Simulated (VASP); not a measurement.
# HPt6 in VASP: further runs

Runs on HPt6. Level: PBE. Tasks: single point.

Everything below comes from runs of VASP 6.6.1. Logs are shortened: lines on timing, memory, paths and dates and some standing lists are left out, and cuts for length are marked.

### Step 1. The cell of the first run

The cell holds a slab with vacuum, 14 atoms: a = 5.614 Å, b = 5.614 Å, c = 22.619 Å, α = 90.00°, β = 90.00°, γ = 120.00°.

### Step 2. Single point, PBE

File INCAR:

```
  PREC = Accurate
  ENCUT = 520
  EDIFF = 1E-7
  ISMEAR = 0
  SIGMA = 0.1
  LREAL = F
  LASPH = T
  NELM = 60
  ALGO = Normal
  ISIF = 2
  LWAVE = F
  LCHARG = F
  LDIPOL = T
  IDIPOL = 3
  DIPOL = 0.5 0.5 0.316
  GGA = PE
  NBANDS = 74
```

File KPOINTS:

```
Automatic mesh
0
Gamma
  6 6 1
```

File POSCAR:

```
HPt6
1.0
    5.6143281343      0.0000000000      0.0000000000
   -2.8071640672      4.8621507895      0.0000000000
    0.0000000000      0.0000000000     22.6192653717
Pt H
12 2
Direct
    0.3333333333      0.1666666667      0.1768404028
    0.3333333333      0.6666666667      0.1768404028
    0.8333333333      0.1666666667      0.1768404028
    0.8333333333      0.6666666667      0.1768404028
    0.1666666667      0.3333333333      0.2789526245
    0.1666666667      0.8333333333      0.2789526245
    0.6666666667      0.3333333333      0.2789526245
    0.6666666667      0.8333333333      0.2789526245
    0.0000000000      0.0000000000      0.3810585901
    0.0000000000      0.5000000000      0.3810585901
    0.5000000000      0.0000000000      0.3810585901
    0.5000000000      0.5000000000      0.3810585901
    0.2027472491      0.4054944982      0.5402149526
    0.2972527509      0.5945055018      0.5402149526
```

Potentials or basis: VASP PAW PBE potentials, release 64 (Pt, H).

Launch:

```bash
cat potpaw_PBE.64/Pt/POTCAR potpaw_PBE.64/H/POTCAR > POTCAR
mpirun -np 1 vasp_std > vasp.out
```

OUTCAR:

```text
PREC = Accurate
   ENCUT = 520
   EDIFF = 1E-7
   ISMEAR = 0
   LREAL = F
   LASPH = T
   NELM = 60
   ISIF = 2
   GGA = PE

 ion  position               nearest neighbor table
   1  0.333  0.167  0.177-   4 2.81   4 2.81   3 2.81   3 2.81   2 2.81   2 2.81   5 2.82   7 2.82
                             6 2.82
   2  0.333  0.667  0.177-   3 2.81   3 2.81   4 2.81   4 2.81   1 2.81   1 2.81   6 2.82   8 2.82
                             5 2.82
   3  0.833  0.167  0.177-   2 2.81   2 2.81   1 2.81   1 2.81   4 2.81   4 2.81   7 2.82   5 2.82
                             8 2.82
   4  0.833  0.667  0.177-   1 2.81   1 2.81   2 2.81   2 2.81   3 2.81   3 2.81   8 2.82   6 2.82
                             7 2.82
   5  0.167  0.333  0.279-   8 2.81   8 2.81   7 2.81   7 2.81   6 2.81   6 2.81  12 2.82   9 2.82
                            10 2.82   1 2.82   3 2.82   2 2.82
   6  0.167  0.833  0.279-   7 2.81   7 2.81   8 2.81   8 2.81   5 2.81   5 2.81  11 2.82  10 2.82
                             9 2.82   2 2.82   4 2.82   1 2.82
   7  0.667  0.333  0.279-   6 2.81   6 2.81   5 2.81   5 2.81   8 2.81   8 2.81  10 2.82  11 2.82
                            12 2.82   3 2.82   1 2.82   4 2.82
   8  0.667  0.833  0.279-   5 2.81   5 2.81   6 2.81   6 2.81   7 2.81   7 2.81   9 2.82  12 2.82
                            11 2.82   4 2.82   2 2.82   3 2.82
   9  0.000  0.000  0.381-  12 2.81  12 2.81  11 2.81  11 2.81  10 2.81  10 2.81   8 2.82   5 2.82
                             6 2.82
  10  0.000  0.500  0.381-  11 2.81  11 2.81  12 2.81  12 2.81   9 2.81   9 2.81   7 2.82   6 2.82
                             5 2.82
  11  0.500  0.000  0.381-  10 2.81  10 2.81   9 2.81   9 2.81  12 2.81  12 2.81   6 2.82   7 2.82
                             8 2.82
  12  0.500  0.500  0.381-   9 2.81   9 2.81  10 2.81  10 2.81  11 2.81  11 2.81   5 2.82   8 2.82
                             7 2.82
  13  0.203  0.405  0.540-
  14  0.297  0.595  0.540-

  LATTYP: Found a hexagonal cell.
 ALAT       =     5.6143281343
 C/A-ratio  =     4.0288463429

  Lattice vectors:

 A1 = (   5.6143281343,   0.0000000000,   0.0000000000)
 A2 = (  -2.8071640672,   4.8621507895,   0.0000000000)
 A3 = (   0.0000000000,   0.0000000000,  22.6192653717)

Analysis of symmetry for initial positions (statically):
=====================================================================
 Subroutine PRICEL returns:
 Original cell was already a primitive cell.

 Routine SETGRP: Setting up the symmetry group for a
 hexagonal supercell.

 Subroutine GETGRP returns: Found  2 space group operations
 (whereof  2 operations were pure point group operations)
 out of a pool of 24 trial point group operations.

The static configuration has the point symmetry C_1h.

Analysis of symmetry for dynamics (positions and initial velocities):
=====================================================================
 Subroutine PRICEL returns:
 Original cell was already a primitive cell.

 Routine SETGRP: Setting up the symmetry group for a
 hexagonal supercell.

 Subroutine GETGRP returns: Found  2 space group operations
 (whereof  2 operations were pure point group operations)
 out of a pool of 24 trial point group operations.

The dynamic configuration has the point symmetry C_1h.

 Subroutine INISYM returns: Found  2 space group operations
 (whereof  2 operations are pure point group operations),
 and found     1 'primitive' translations

----------------------------------------------------------------------------------------

                                     Primitive cell

  volume of cell :     617.4541

  direct lattice vectors                    reciprocal lattice vectors
     5.614328134  0.000000000  0.000000000     0.178115703  0.102835149  0.000000000
    -2.807164067  4.862150790  0.000000000     0.000000000  0.205670298  0.000000000
     0.000000000  0.000000000 22.619265372     0.000000000  0.000000000  0.044210101

  length of vectors
     5.614328134  5.614328134 22.619265372     0.205670298  0.205670298  0.044210101

  position of ions in fractional coordinates (direct lattice)
     0.333333333  0.166666667  0.176840403
     0.333333333  0.666666667  0.176840403
     0.833333333  0.166666667  0.176840403
     0.833333333  0.666666667  0.176840403
     0.166666667  0.333333333  0.278952625
     0.166666667  0.833333333  0.278952625
     0.666666667  0.333333333  0.278952625
     0.666666667  0.833333333  0.278952625
     0.000000000  0.000000000  0.381058590
     0.000000000  0.500000000  0.381058590
     0.500000000  0.000000000  0.381058590
     0.500000000  0.500000000  0.381058590
     0.202747249  0.405494498  0.540214953
     0.297252751  0.594505502  0.540214953

  ion indices of the primitive-cell ions
   primitive index   ion index
                 1           1
                 2           2
                 3           3
                 4           4
                 5           5
                 6           6
                 7           7
                 8           8
                 9           9
                10          10
                11          11
                12          12
                13          13
                14          14

----------------------------------------------------------------------------------------

 KPOINTS: Automatic mesh

Automatic generation of k-mesh.
 Grid dimensions read from file:
 generate k-points for:    6    6    1

 Generating k-lattice:

  Cartesian coordinates                     Fractional coordinates (reciprocal lattice)
     0.029685950  0.017139191  0.000000000     0.166666667  0.000000000  0.000000000
     0.000000000  0.034278383  0.000000000     0.000000000  0.166666667  0.000000000
     0.000000000  0.000000000  0.044210101     0.000000000  0.000000000  1.000000000

  Length of vectors
     0.034278383  0.034278383  0.044210101

  Shift w.r.t. Gamma in fractional coordinates (k-lattice)
     0.000000000  0.000000000  0.000000000

 Subroutine IBZKPT returns following result:
 ===========================================

 Found     13 irreducible k-points:

 Following reciprocal coordinates:
            Coordinates               Weight
  0.000000  0.000000  0.000000      1.000000
  0.166667  0.000000  0.000000      4.000000
  0.000000  0.166667  0.000000      2.000000
  0.333333  0.000000  0.000000      4.000000
  0.000000  0.333333  0.000000      2.000000
  0.500000  0.000000  0.000000      2.000000
  0.000000  0.500000  0.000000      1.000000
  0.166667  0.166667  0.000000      4.000000
 -0.333333  0.166667  0.000000      2.000000
  0.333333  0.166667  0.000000      4.000000
 -0.166667  0.500000  0.000000      4.000000
  0.500000  0.333333  0.000000      4.000000
  0.333333  0.333333  0.000000      2.000000
   k-points           NKPTS =     13   k-points in BZ     NKDIM =     13   number of bands    NBANDS=     74
   number of dos      NEDOS =    301   number of ions     NIONS =     14
   total plane-waves  NPLWV = 296352
   dimension x,y,z NGX =    42 NGY =   42 NGZ =  168
   dimension x,y,z NGXF=    84 NGYF=   84 NGZF=  336
   ions per type =              12   2
   NGX,Y,Z   is equivalent  to a cutoff of  12.44, 12.44, 12.35 a.u.
   NGXF,Y,Z  is equivalent  to a cutoff of  24.87, 24.87, 24.70 a.u.
 SYSTEM =  unknown system
   PREC   = accura    normal or accurate (medium, high low for compatibility)
   ISTART =      0    job   : 0-new  1-cont  2-samecut
   ICHARG =      2    charge: 1-file 2-atom 10-const
   ISPIN  =      1    spin polarized calculation?
   LNONCOLLINEAR =      F non collinear calculations
   LSORBIT =      F    spin-orbit coupling
   LASPH  =      T    aspherical Exc in radial PAW
   ENCUT  =  520.0 eV  38.22 Ry    6.18 a.u.  10.44 10.44 42.06*2*pi/ulx,y,z
   NELM   =     60;   NELMIN=  2; NELMDL= -5     # of ELM steps
   EDIFF  = 0.1E-06   stopping-criterion for ELM
   LREAL  =      F    real-space projection
   EDIFFG = 0.1E-05   stopping-criterion for IOM
   NSW    =      0    number of steps for IOM
   IBRION =     -1    ionic relax: 0-MD 1-quasi-New 2-CG
   NFREE  =      0    steps in history (QN), initial steepest desc. (CG)
   ISIF   =      2    stress and relaxation
   ISYM   =      2    0-nonsym 1-usesym 2-fastsym
   POTIM  = 0.5000    time-step for ionic-motion
   TEBEG  =    0.0;   TEEND  =   0.0 temperature during run
   PSTRESS=    0.0 pullay stress
   NELECT =     122.0000    total number of electrons
   NUPDOWN=      -1.0000    fix difference up-down
   EMIN   =  10.00;   EMAX   =-10.00  energy-range for DOS
   EFERMI =   0.00;   METHOD = LEGACY
   ISMEAR =     0;   SIGMA  =   0.10  broadening in eV -4-tet -1-fermi 0-gaus
   EFERMI_NEDOS =   21; number of points for ismear=-14 and -15
   IALGO  =     38    algorithm
   IMIX   =      4    mixing-type and parameters
     AMIX     =   0.40;   BMIX     =  1.00
     AMIX_MAG =   1.60;   BMIX_MAG =  1.00
  volume/ion in A,a.u.               =      44.10       297.63
  Fermi-wavevector in a.u.,A,eV,Ry     =   0.953513  1.801878 12.370236  0.909187
  Thomas-Fermi vector in A             =   2.082175
   LORBIT       =      0    0 simple, 1 ext, 2 COOP (PROOUT), +10 PAW based schemes
   GGA     = PE    functional components
   LHFCALC =     F    Hartree Fock is set to
   AEXX    =    0.0000 exact exchange contribution
   IVDW    =     0    specifies the selected vdW correction
   LEPSILON=     F    determine dielectric tensor
   LRPA    =     F    only Hartree local field effects (RPA)
 non-spin polarized calculation
 Gauss-broadening in eV      SIGMA  =   0.10
  energy-cutoff  :      520.00
  volume of cell :      617.45
 maximum number of plane-waves:     16729
 NGX is ok and might be reduce to    42

 dipolmoment           0.000000      0.000000      0.000819 electrons x Angstroem

 number of electron     121.9999985 magnetization

 dipolmoment           0.000000      0.000000     -0.007925 electrons x Angstroem

 Free energy of the ion-electron system (eV)
  ---------------------------------------------------
  ext. energy  EPLUGINS =         0.00000000
  ---------------------------------------------------
  free energy    TOTEN  =       -74.43213367 eV

  energy without entropy =      -74.26764581  energy(sigma->0) =      -74.34988974

 E-fermi :  -0.8018     XC(G=0):  -5.1276

 val. band max:       -0.8037202749   @ k =   0.0000   0.1667   0.0000
 cond. band min:      -0.8000032933   @ k =   0.0000   0.0000   0.0000
 fundamental gap:      0.0037169816
 Fermi energy:        -0.8017809380

 k-point     1 :       0.0000    0.0000    0.0000
  band No.  band energies     occupation
      1      -9.5956      2.00000
      2      -7.8743      2.00000
      3      -7.3900      2.00000
      4      -6.9880      2.00000
      5      -6.9880      2.00000
      6      -6.9880      2.00000
[... 65 lines left out ...]
     72       2.0881      0.00000
     73       2.0888      0.00000

 k-point     2 :       0.1667    0.0000    0.0000
  band No.  band energies     occupation
      1      -9.3601      2.00000
      2      -7.6365      2.00000
      3      -7.1648      2.00000
      4      -6.9892      2.00000
      5      -6.8075      2.00000
      6      -6.8075      2.00000
[... 828 lines left out ...]
 k-point    13 :       0.3333    0.3333    0.0000
  band No.  band energies     occupation
      1      -7.2894      2.00000
      2      -7.2894      2.00000
      3      -7.2891      2.00000
      4      -6.0414      2.00000
      5      -6.0400      2.00000
      6      -6.0396      2.00000
[... 65 lines left out ...]
     72       4.1496      0.00000
     73       4.3189      0.00000
 [bands above 73 left out]

------------------------ aborting loop because EDIFF is reached ----------------------------------------

 vacuum level on the upper side and lower side of the slab       (xc-potential included)        -0.122        -0.070

  FORCE on cell =-STRESS in cart. coord.  units (eV):
  Direction    XX          YY          ZZ          XY          YZ          ZX
  --------------------------------------------------------------------------------------
  -------------------------------------------------------------------------------------
  Total      -19.1584842    -22.3823746     -0.4325869      0.0000000     -0.0003210      0.0000000
  in kB      -49.7126617    -58.0780506     -1.1224817      0.0000000     -0.0008329      0.0000000
  external PRESSURE =     -36.3043980 kB  Pullay stress =       0.0000000 kB

 VOLUME and BASIS-vectors are now :
 -----------------------------------------------------------------------------
  energy-cutoff  :      520.00
  volume of cell :      617.45
      direct lattice vectors                 reciprocal lattice vectors
     5.614328134  0.000000000  0.000000000     0.178115703  0.102835149  0.000000000
    -2.807164067  4.862150790  0.000000000     0.000000000  0.205670298  0.000000000
     0.000000000  0.000000000 22.619265372     0.000000000  0.000000000  0.044210101

 POSITION                                       TOTAL-FORCE (eV/Angst)
 -----------------------------------------------------------------------------------
      1.40358      0.81036      4.00000        -0.001125     -0.000035      0.016417
     -0.00000      3.24143      4.00000         0.000000     -0.000774      0.015272
      4.21075      0.81036      4.00000         0.001125     -0.000035      0.016417
      2.80716      3.24143      4.00000        -0.000000      0.001102      0.014467
      0.00000      1.62072      6.30970        -0.000000      0.000299     -0.003160
     -1.40358      4.05179      6.30970         0.000971     -0.000877     -0.000394
      2.80716      1.62072      6.30970        -0.000000      0.001035     -0.006174
      1.40358      4.05179      6.30970        -0.000971     -0.000877     -0.000394
      0.00000      0.00000      8.61927         0.000000     -0.000376     -0.015632
     -1.40358      2.43108      8.61927         0.000024      0.001086     -0.012957
      2.80716      0.00000      8.61927         0.000000     -0.001721     -0.015937
      1.40358      2.43108      8.61927        -0.000024      0.001086     -0.012957
     -0.00000      1.97158     12.21927        -0.000000      3.514821      0.002524
     -0.00000      2.89058     12.21927         0.000000     -3.514738      0.002507
 -----------------------------------------------------------------------------------
    total drift:                               -0.000000     -0.000155      0.000367

  FREE ENERGIE OF THE ION-ELECTRON SYSTEM (eV)
  ---------------------------------------------------
  free  energy   TOTEN  =       -74.4321336671 eV

  energy  without entropy=      -74.2676458072  energy(sigma->0) =      -74.34988974

 vacuum level on the upper side and lower side of the slab         4.880         4.930
```

Run time: 37 min. Hardware: 1 thread of Intel Xeon Platinum 8259CL at 2.50GHz (Skylake/Cascade Lake), shared host; peak memory 0.89 GiB.

What came out:

```yaml
Free_energy: -74.4321 eV
Largest_force: 3.515 eV/Å
Band_gap_on_the_k_mesh: zero (bands 61 and 62 overlap by 0.75 eV)
```

Forces on the atoms (eV/Å):
```
Pt  -0.001  0.000  0.016
Pt   0.000 -0.001  0.015
Pt   0.001  0.000  0.016
Pt   0.000  0.001  0.014
Pt   0.000  0.000 -0.003
Pt   0.001 -0.001  0.000
Pt   0.000  0.001 -0.006
Pt  -0.001 -0.001  0.000
Pt   0.000  0.000 -0.016
Pt   0.000  0.001 -0.013
Pt   0.000 -0.002 -0.016
Pt   0.000  0.001 -0.013
H    0.000  3.515  0.003
H    0.000 -3.515  0.003
```

Levels at points of the mesh, in eV from the Fermi level:
```csv
k point,band 59,band 60,band 61,band 62,band 63,band 64
"(0.00, 0.00, 0.00)",0.54,0.54,0.55,0.59,0.59,0.59
"(0.50, 0.00, 0.00)",-0.56,-0.11,-0.10,0.03,0.03,0.27
"(0.00, 0.50, 0.00)",-0.55,-0.11,-0.10,0.03,0.03,0.27
```

Caveat: spin-orbit coupling is left out, which moves the levels of the heavy elements.

[end of part 1 of 2]
